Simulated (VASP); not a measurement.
# GeSO in VASP: further runs

Aim: see how the results for GeSO move with the level of theory and the settings. Levels: PBE, r2SCAN. Tasks: single point.

Everything below comes from runs of VASP 6.6.1. Logs are shortened: lines on timing, memory, paths and dates and some standing lists are left out, and cuts for length are marked.

### 1 The cell of the first run

The cell holds a slab with vacuum, 3 atoms: a = 3.191 Å, b = 3.191 Å, c = 28.653 Å, α = 90.00°, β = 90.00°, γ = 120.00°.

### 2 Single point, PBE

INCAR

```
  PREC = Accurate
  ENCUT = 520
  EDIFF = 1E-6
  ISMEAR = -1
  SIGMA = 0.02
  LREAL = False
  LASPH = True
  NELM = 100
  ALGO = Normal
  ISIF = 2
  LWAVE = False
  LCHARG = True
  LDIPOL = True
  IDIPOL = 3
  DIPOL = 0.5 0.5 0.314
  GGA = PE
  LELF = True
  LVHAR = True
  LVACPOTAV = True
  NBANDS = 20
```

KPOINTS

```
regular mesh
0
Gamma
  12 12 1
```

POSCAR

```
GeSO
1.0
    3.1912232120      0.0000000000      0.0000000000
   -1.5956116060      2.7636803707      0.0000000000
    0.0000000000      0.0000000000     28.6526853976
Ge O S
1 1 1
Direct
    0.0000000000      0.0000000000      0.3199830456
    0.3333333333      0.6666666667      0.3523776431
    0.6666666667      0.3333333333      0.2699593635
```

Potentials or basis: VASP PAW PBE potentials, release 64 (Ge_d, O, S).

Command:

```console
$ cat potpaw_PBE.64/Ge_d/POTCAR potpaw_PBE.64/O/POTCAR potpaw_PBE.64/S/POTCAR > POTCAR
$ mpirun -np 1 vasp_std > vasp.out
```

OUTCAR:

```text
PREC = Accurate
   ENCUT = 520
   EDIFF = 1E-6
   ISMEAR = -1
   LREAL = False
   LASPH = True
   NELM = 100
   ISIF = 2
   GGA = PE

 ion  position               nearest neighbor table
   1  0.000  0.000  0.320-   2 2.06   2 2.06   2 2.06   3 2.33   3 2.33   3 2.33
   2  0.333  0.667  0.352-   1 2.06   1 2.06   1 2.06
   3  0.667  0.333  0.270-   1 2.33   1 2.33   1 2.33

  LATTYP: Found a hexagonal cell.
 ALAT       =     3.1912232120
 C/A-ratio  =     8.9785901813

  Lattice vectors:

 A1 = (   3.1912232120,   0.0000000000,   0.0000000000)
 A2 = (  -1.5956116060,   2.7636803707,   0.0000000000)
 A3 = (   0.0000000000,   0.0000000000,  28.6526853976)

Analysis of symmetry for initial positions (statically):
=====================================================================
 Subroutine PRICEL returns:
 Original cell was already a primitive cell.

 Routine SETGRP: Setting up the symmetry group for a
 hexagonal supercell.

 Subroutine GETGRP returns: Found  6 space group operations
 (whereof  6 operations were pure point group operations)
 out of a pool of 24 trial point group operations.

The static configuration has the point symmetry C_3v.

Analysis of symmetry for dynamics (positions and initial velocities):
=====================================================================
 Subroutine PRICEL returns:
 Original cell was already a primitive cell.

 Routine SETGRP: Setting up the symmetry group for a
 hexagonal supercell.

 Subroutine GETGRP returns: Found  6 space group operations
 (whereof  6 operations were pure point group operations)
 out of a pool of 24 trial point group operations.

The dynamic configuration has the point symmetry C_3v.

 Subroutine INISYM returns: Found  6 space group operations
 (whereof  6 operations are pure point group operations),
 and found     1 'primitive' translations

----------------------------------------------------------------------------------------

                                     Primitive cell

  volume of cell :     252.7030

  direct lattice vectors                    reciprocal lattice vectors
     3.191223212  0.000000000  0.000000000     0.313359465  0.180918172  0.000000000
    -1.595611606  2.763680371  0.000000000     0.000000000  0.361836344  0.000000000
     0.000000000  0.000000000 28.652685398     0.000000000  0.000000000  0.034900743

  length of vectors
     3.191223212  3.191223212 28.652685398     0.361836344  0.361836344  0.034900743

  position of ions in fractional coordinates (direct lattice)
     0.000000000  0.000000000  0.319983046
     0.333333333  0.666666667  0.352377643
     0.666666667  0.333333333  0.269959363

  ion indices of the primitive-cell ions
   primitive index   ion index
                 1           1
                 2           2
                 3           3

----------------------------------------------------------------------------------------

 KPOINTS: regular mesh

Automatic generation of k-mesh.
 Grid dimensions read from file:
 generate k-points for:   12   12    1

 Generating k-lattice:

  Cartesian coordinates                     Fractional coordinates (reciprocal lattice)
     0.026113289  0.015076514  0.000000000     0.083333333  0.000000000  0.000000000
     0.000000000  0.030153029  0.000000000     0.000000000  0.083333333  0.000000000
     0.000000000  0.000000000  0.034900743     0.000000000  0.000000000  1.000000000

  Length of vectors
     0.030153029  0.030153029  0.034900743

  Shift w.r.t. Gamma in fractional coordinates (k-lattice)
     0.000000000  0.000000000  0.000000000

 Subroutine IBZKPT returns following result:
 ===========================================

 Found     19 irreducible k-points:

 Following reciprocal coordinates:
            Coordinates               Weight
  0.000000  0.000000  0.000000      1.000000
  0.083333 -0.000000  0.000000      6.000000
  0.166667 -0.000000  0.000000      6.000000
  0.250000 -0.000000  0.000000      6.000000
  0.333333  0.000000  0.000000      6.000000
  0.416667  0.000000  0.000000      6.000000
[... 11 lines left out ...]
  0.333333  0.250000  0.000000     12.000000
  0.333333  0.333333  0.000000      2.000000
   k-points           NKPTS =     19   k-points in BZ     NKDIM =     19   number of bands    NBANDS=     20
   number of dos      NEDOS =    301   number of ions     NIONS =      3
   total plane-waves  NPLWV = 124416
   dimension x,y,z NGX =    24 NGY =   24 NGZ =  216
   dimension x,y,z NGXF=    48 NGYF=   48 NGZF=  432
   ions per type =               1   1   1
   NGX,Y,Z   is equivalent  to a cutoff of  12.50, 12.50, 12.53 a.u.
   NGXF,Y,Z  is equivalent  to a cutoff of  25.01, 25.01, 25.07 a.u.
 SYSTEM =  unknown system
   PREC   = accura    normal or accurate (medium, high low for compatibility)
   ISTART =      0    job   : 0-new  1-cont  2-samecut
   ICHARG =      2    charge: 1-file 2-atom 10-const
   ISPIN  =      1    spin polarized calculation?
   LNONCOLLINEAR =      F non collinear calculations
   LSORBIT =      F    spin-orbit coupling
   LASPH  =      T    aspherical Exc in radial PAW
   ENCUT  =  520.0 eV  38.22 Ry    6.18 a.u.   5.93  5.93 53.28*2*pi/ulx,y,z
   NELM   =    100;   NELMIN=  2; NELMDL= -5     # of ELM steps
   EDIFF  = 0.1E-05   stopping-criterion for ELM
   LREAL  =      F    real-space projection
   EDIFFG = 0.1E-04   stopping-criterion for IOM
   NSW    =      0    number of steps for IOM
   IBRION =     -1    ionic relax: 0-MD 1-quasi-New 2-CG
   NFREE  =      0    steps in history (QN), initial steepest desc. (CG)
   ISIF   =      2    stress and relaxation
   ISYM   =      2    0-nonsym 1-usesym 2-fastsym
   POTIM  = 0.5000    time-step for ionic-motion
   TEBEG  =    0.0;   TEEND  =   0.0 temperature during run
   PSTRESS=    0.0 pullay stress
   NELECT =      26.0000    total number of electrons
   NUPDOWN=      -1.0000    fix difference up-down
   EMIN   =  10.00;   EMAX   =-10.00  energy-range for DOS
   EFERMI =   0.00;   METHOD = LEGACY
   ISMEAR =    -1;   SIGMA  =   0.02  broadening in eV -4-tet -1-fermi 0-gaus
   EFERMI_NEDOS =   21; number of points for ismear=-14 and -15
   IALGO  =     38    algorithm
   IMIX   =      4    mixing-type and parameters
     AMIX     =   0.40;   BMIX     =  1.00
     AMIX_MAG =   1.60;   BMIX_MAG =  1.00
  volume/ion in A,a.u.               =      84.23       568.44
  Fermi-wavevector in a.u.,A,eV,Ry     =   0.767119  1.449644  8.006633  0.588471
  Thomas-Fermi vector in A             =   1.867606
   LORBIT       =      0    0 simple, 1 ext, 2 COOP (PROOUT), +10 PAW based schemes
   GGA     = PE    functional components
   LHFCALC =     F    Hartree Fock is set to
   AEXX    =    0.0000 exact exchange contribution
   IVDW    =     0    specifies the selected vdW correction
   LEPSILON=     F    determine dielectric tensor
   LRPA    =     F    only Hartree local field effects (RPA)
 non-spin polarized calculation
  energy-cutoff  :      520.00
  volume of cell :      252.70
 maximum number of plane-waves:      6849
 NGX is ok and might be reduce to    24
   NGX = 11   NGY = 11   NGZ =107

 number of electron      26.0000012 magnetization

 dipolmoment           0.000000      0.000000      0.042705 electrons x Angstroem

 Free energy of the ion-electron system (eV)
  ---------------------------------------------------
  ext. energy  EPLUGINS =         0.00000000
  ---------------------------------------------------
  free energy    TOTEN  =       -15.35994492 eV

  energy without entropy =      -15.35994492  energy(sigma->0) =      -15.35994492

 E-fermi :  -3.8575     XC(G=0):  -2.2294

 val. band max:       -4.1582850415   @ k =   0.0000   0.0000   0.0000
 cond. band min:      -3.5710745229   @ k =   0.0000   0.0000   0.0000
 fundamental gap:      0.5872105186
 Fermi energy:        -3.8574943145

 k-point     1 :       0.0000    0.0000    0.0000
  band No.  band energies     occupation
      1     -29.3074      2.00000
      2     -29.3027      2.00000
      3     -29.3027      2.00000
      4     -29.2595      2.00000
      5     -29.2595      2.00000
      6     -23.4671      2.00000
[... 12 lines left out ...]
     19       2.0150      0.00000
     20       2.1139      0.00000

 k-point     2 :       0.0833   -0.0000    0.0000
  band No.  band energies     occupation
      1     -29.3130      2.00000
      2     -29.3001      2.00000
      3     -29.2997      2.00000
      4     -29.2612      2.00000
      5     -29.2588      2.00000
      6     -23.4036      2.00000
[... 12 lines left out ...]
     19       2.2308      0.00000
     20       2.3835      0.00000

 k-point     3 :       0.1667   -0.0000    0.0000
  band No.  band energies     occupation
      1     -29.3289      2.00000
      2     -29.2943      2.00000
      3     -29.2917      2.00000
      4     -29.2647      2.00000
      5     -29.2554      2.00000
      6     -23.2231      2.00000
[... 12 lines left out ...]
     19       2.7283      0.00000
     20       2.9564      0.00000

 k-point     4 :       0.2500   -0.0000    0.0000
  band No.  band energies     occupation
      1     -29.3512      2.00000
      2     -29.2898      2.00000
      3     -29.2847      2.00000
      4     -29.2654      2.00000
      5     -29.2473      2.00000
      6     -22.9572      2.00000
[... 12 lines left out ...]
     19       3.2064      0.00000
     20       3.4155      0.00000

 k-point     5 :       0.3333    0.0000    0.0000
  band No.  band energies     occupation
      1     -29.3735      2.00000
      2     -29.2884      2.00000
      3     -29.2852      2.00000
      4     -29.2586      2.00000
      5     -29.2360      2.00000
      6     -22.6644      2.00000
[... 12 lines left out ...]
     19       3.9152      0.00000
     20       4.0959      0.00000

 k-point     6 :       0.4167    0.0000    0.0000
  band No.  band energies     occupation
      1     -29.3898      2.00000
      2     -29.2885      2.00000
      3     -29.2881      2.00000
      4     -29.2512      2.00000
      5     -29.2265      2.00000
      6     -22.4291      2.00000
[... 12 lines left out ...]
     19       4.6469      0.00000
     20       5.0884      0.00000

 k-point     7 :       0.5000   -0.0000    0.0000
  band No.  band energies     occupation
      1     -29.3958      2.00000
      2     -29.2893      2.00000
      3     -29.2887      2.00000
      4     -29.2484      2.00000
      5     -29.2229      2.00000
      6     -22.3378      2.00000
[... 12 lines left out ...]
     19       5.6864      0.00000
     20       6.0095      0.00000
[... 162 lines left out ...]
 k-point    15 :       0.3333    0.1667    0.0000
  band No.  band energies     occupation
      1     -29.3776      2.00000
      2     -29.3015      2.00000
      3     -29.2786      2.00000
      4     -29.2558      2.00000
      5     -29.2326      2.00000
      6     -22.3461      2.00000
[... 12 lines left out ...]
     19       5.1450      0.00000
     20       5.5184      0.00000

 k-point    16 :       0.4167    0.1667    0.0000
  band No.  band energies     occupation
      1     -29.3814      2.00000
      2     -29.3022      2.00000
      3     -29.2796      2.00000
      4     -29.2506      2.00000
      5     -29.2332      2.00000
      6     -22.2664      2.00000
[... 12 lines left out ...]
     19       6.0312      0.00000
     20       6.4688      0.00000

 k-point    17 :       0.2500    0.2500    0.0000
  band No.  band energies     occupation
      1     -29.3696      2.00000
      2     -29.3076      2.00000
      3     -29.2688      2.00000
      4     -29.2654      2.00000
      5     -29.2349      2.00000
      6     -22.3488      2.00000
[... 12 lines left out ...]
     19       5.1843      0.00000
     20       5.4465      0.00000

 k-point    18 :       0.3333    0.2500    0.0000
  band No.  band energies     occupation
      1     -29.3698      2.00000
      2     -29.3132      2.00000
      3     -29.2686      2.00000
      4     -29.2562      2.00000
      5     -29.2405      2.00000
      6     -22.2249      2.00000
[... 12 lines left out ...]
     19       6.1596      0.00000
     20       6.4556      0.00000

 k-point    19 :       0.3333    0.3333    0.0000
  band No.  band energies     occupation
      1     -29.3644      2.00000
      2     -29.3197      2.00000
      3     -29.2581      2.00000
      4     -29.2580      2.00000
      5     -29.2489      2.00000
      6     -22.1799      2.00000
[... 12 lines left out ...]
     19       6.8137      0.00000
     20       6.9080      0.00000

------------------------ aborting loop because EDIFF is reached ----------------------------------------

  FORCE on cell =-STRESS in cart. coord.  units (eV):
  Direction    XX          YY          ZZ          XY          YZ          ZX
  --------------------------------------------------------------------------------------
  -------------------------------------------------------------------------------------
  Total        0.0469602      0.0469602     -0.0402232      0.0000000      0.0000000      0.0000000
  in kB        0.2977355      0.2977355     -0.2550217      0.0000000      0.0000000      0.0000000
  external PRESSURE =       0.1134831 kB  Pullay stress =       0.0000000 kB

 VOLUME and BASIS-vectors are now :
 -----------------------------------------------------------------------------
  energy-cutoff  :      520.00
  volume of cell :      252.70
      direct lattice vectors                 reciprocal lattice vectors
     3.191223212  0.000000000  0.000000000     0.313359465  0.180918172  0.000000000
    -1.595611606  2.763680371  0.000000000     0.000000000  0.361836344  0.000000000
     0.000000000  0.000000000 28.652685398     0.000000000  0.000000000  0.034900743

 POSITION                                       TOTAL-FORCE (eV/Angst)
 -----------------------------------------------------------------------------------
      0.00000      0.00000      9.16837        -0.000000      0.000000     -0.055694
     -0.00000      1.84245     10.09657         0.000000      0.000000      0.034112
      1.59561      0.92123      7.73506         0.000000      0.000000      0.021582
 -----------------------------------------------------------------------------------
    total drift:                               -0.000000     -0.000000      0.003917

  FREE ENERGIE OF THE ION-ELECTRON SYSTEM (eV)
  ---------------------------------------------------
  free  energy   TOTEN  =       -15.3599449238 eV

  energy  without entropy=      -15.3599449186  energy(sigma->0) =      -15.35994492

 vacuum level on the upper side and lower side of the slab         2.423         1.546
```

Run time: 2.6 min. Hardware: 1 thread of Intel Xeon Platinum 8259CL at 2.50GHz (Skylake/Cascade Lake), shared host; peak memory 0.39 GiB.

What came out:

- Free energy: -15.3599 eV
- Largest force: 0.056 eV/Å
- Band gap on the k mesh: 0.59 eV

Forces on the atoms (eV/Å):
```
Ge   0.000  0.000 -0.056
O    0.000  0.000  0.034
S    0.000  0.000  0.022
```

Levels at points of the mesh, in eV from the valence-band top:
```
           k point  band 10  band 11  band 12  band 13  band 14  band 15  band 16  band 17
(0.00, 0.00, 0.00)    -3.20    -2.01     0.00     0.00     0.59     4.98     5.41     5.94
(0.50, 0.00, 0.00)    -4.46    -3.17    -1.71    -1.07     0.92     5.02     6.56     7.25
```

Caveat: semilocal functionals underestimate gaps, and a narrow one can read as zero.

[end of part 1 of 2]
